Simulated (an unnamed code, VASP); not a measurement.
Two plane-wave programs on YbGe2

The input INCAR:

```
SYSTEM = YbGe2
PREC = Accurate
ENCUT = 520
EDIFF = 1E-6
ISMEAR = 0
SIGMA = 0.05
LREAL = .False.
LASPH = .True.
NELM = 80
ALGO = Normal
ISIF = 2
LWAVE = .False.
LCHARG = .False.
GGA = PS
NBANDS = 33
```

File KPOINTS:

```
Automatic mesh
0
Gamma
  10 10 8
  0 0 0
```

The input POSCAR:

```
YbGe2
1.0
    4.2996581592      0.0000000000      0.0000000000
   -2.1498290796      3.7236131934      0.0000000000
    0.0000000000      0.0000000000      3.8935223627
Yb Ge
1 2
Direct
    0.0161133815      0.0322267630      0.0000000000
    0.3333333333      0.6666666667      0.5000000000
    0.6666666667      0.3333333333      0.5000000000
```

Input for the unnamed code:

```yaml
crystal:
  lattice:
    - [4.2996581592, 0.0, 0.0]
    - [-2.1498290796, 3.7236131934, 0.0]
    - [0.0, 0.0, 3.8935223627]
  atoms:
    - { symbol: Yb, position: [0.0161133815, 0.032226763, 0.0] }
    - { symbol: Ge, position: [0.3333333333, 0.6666666667, 0.5] }
    - { symbol: Ge, position: [0.6666666667, 0.3333333333, 0.5] }
basis:
  ecutwfc: 420
  ecutrho_ratio: 4
kpoints:
  mp_grid: { grid: [10, 10, 8] }
hamiltonian:
  xc: pbesol
scf:
  occupations: { method: gaussian, width: 0.05 }
output:
  forces: true
  stress: true
  eigenvalues: true
```

Alike in both runs: task single point; functional PBEsol; k mesh 10 × 10 × 8; occupations gaussian, width 0.05 eV; no spin polarisation.

|  | VASP | unnamed code |
| --- | --- | --- |
| version | VASP 6.6.1 | unnamed code |
| potentials or method | VASP PAW PBE potentials, release 64 (Yb, Ge_d) | scalar-relativistic, plane waves, PAW |
| plane-wave cutoff (eV) | 520 | 420 |
| valence electrons in the cell | 52 | 52 |

VASP gave:

* gap on the k mesh at the Fermi level (eV): none
* pressure (GPa): -1.3
* traceless stress, the component that is largest in VASP (GPa): -0.11
* rms of the force components (eV/Å): 0.138

Problem. Estimate the unnamed code's values.

Solution. gap on the k mesh at the Fermi level (eV): none; pressure (GPa): 0.3; traceless stress, the component that is largest in VASP (GPa): -0.12; rms of the force components (eV/Å): 0.139.

VASP's potentials were made for PBE, not for PBEsol. Atom by atom the forces differ by 0.000 eV/Å (rms over components). A gap of «none» marks a metal or a gap that the smearing closes.

Spin-orbit coupling is off throughout.
